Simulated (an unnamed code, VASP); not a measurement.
## Zn3Se in VASP and in the unnamed code

The input INCAR:

```
  PREC = Accurate
  ENCUT = 520
  EDIFF = 1E-7
  ISMEAR = 0
  SIGMA = 0.1
  LREAL = F
  LASPH = T
  NELM = 100
  ALGO = Normal
  ISIF = 2
  LWAVE = F
  LCHARG = T
  GGA = PE
  LELF = T
  LVHAR = T
  NBANDS = 52
```

Contents of KPOINTS:

```
regular mesh
0
Gamma
  3 3 4
```

POSCAR

```
Zn3Se
1.0
    6.0633142600      0.0000000000      0.0000000000
   -3.0316571300      5.2509841800      0.0000000000
    0.0000000000      0.0000000000      4.8943674600
Zn Se
6 2
Direct
    0.8329999900      0.6659999800      0.2500000000
    0.1670000100      0.8329999900      0.7500000000
    0.3340000200      0.1670000100      0.2500000000
    0.1670000100      0.3340000200      0.7500000000
    0.8329999900      0.1670000100      0.2500000000
    0.6659999800      0.8329999900      0.7500000000
    0.3333333300      0.6666666700      0.2500000000
    0.6666666700      0.3333333300      0.7500000000
```

Input for the unnamed code:

```yaml
crystal:
  lattice:
    - [6.06331426, 0.0, 0.0]
    - [-3.03165713, 5.25098418, 0.0]
    - [0.0, 0.0, 4.89436746]
  atoms:
    - { symbol: Zn, position: [0.83299999, 0.66599998, 0.25] }
    - { symbol: Zn, position: [0.16700001, 0.83299999, 0.75] }
    - { symbol: Zn, position: [0.33400002, 0.16700001, 0.25] }
    - { symbol: Zn, position: [0.16700001, 0.33400002, 0.75] }
    - { symbol: Zn, position: [0.83299999, 0.16700001, 0.25] }
    - { symbol: Zn, position: [0.66599998, 0.83299999, 0.75] }
    - { symbol: Se, position: [0.33333333, 0.66666667, 0.25] }
    - { symbol: Se, position: [0.66666667, 0.33333333, 0.75] }
basis:
  ecutwfc: 420
kpoints:
  mp_grid: { grid: [3, 3, 4] }
hamiltonian:
  xc: pbe
scf:
  occupations: { method: gaussian, width: 0.1 }
  lower_state_search: "off"
output:
  forces: true
  stress: true
  eigenvalues: true
```

Change from the starting cell: species swapped into the Ti3Ga type (P6_3/mmc, No. 194).

Alike in both runs: task single point; functional PBE; k mesh 3 × 3 × 4; occupations gaussian, width 0.1 eV; no spin polarisation.

|  | VASP | unnamed code |
| --- | --- | --- |
| version | VASP 6.6.1 | unnamed code |
| potentials or method | VASP PAW PBE potentials, release 64 (Zn, Se) | scalar-relativistic, plane waves, PAW |
| plane-wave cutoff (eV) | 520 | 420 |
| valence electrons in the cell | 84 | 104 |

```csv
,VASP,unnamed code,unnamed code less VASP
gap on the k mesh at the Fermi level (eV),none,none,-
pressure (GPa),-3.5,-3.6,-0.09
"traceless stress, the component that is largest in VASP (GPa)",-4.32,-4.32,0.000
rms of the force components (eV/Å),0.155,0.154,-0.0010
```

Atom by atom the forces differ by 0.001 eV/Å (rms over components). A gap of «none» marks a metal or a gap that the smearing closes. The functional is the same, so the differences come from potentials, cutoffs and numerics. VASP's potentials hold 84 valence electrons a cell and the unnamed code's 104, so a difference there can come from the potentials and not from the codes.

The k mesh is coarse, so the values compare programs but aren't converged.

Time and hardware:

- unnamed code: 6 s of wall time on 1 thread of an Arm Neoverse V2, started by `dft run input.yaml --threads 1 --pin off --max-ram 2560MiB --backend cpu --events-out ev --progress --plain --runs-dir out`.

Each time is that of a single run on a host shared with other jobs, which can slow it. A time includes anything else that the run computed. The unnamed code was a development build.
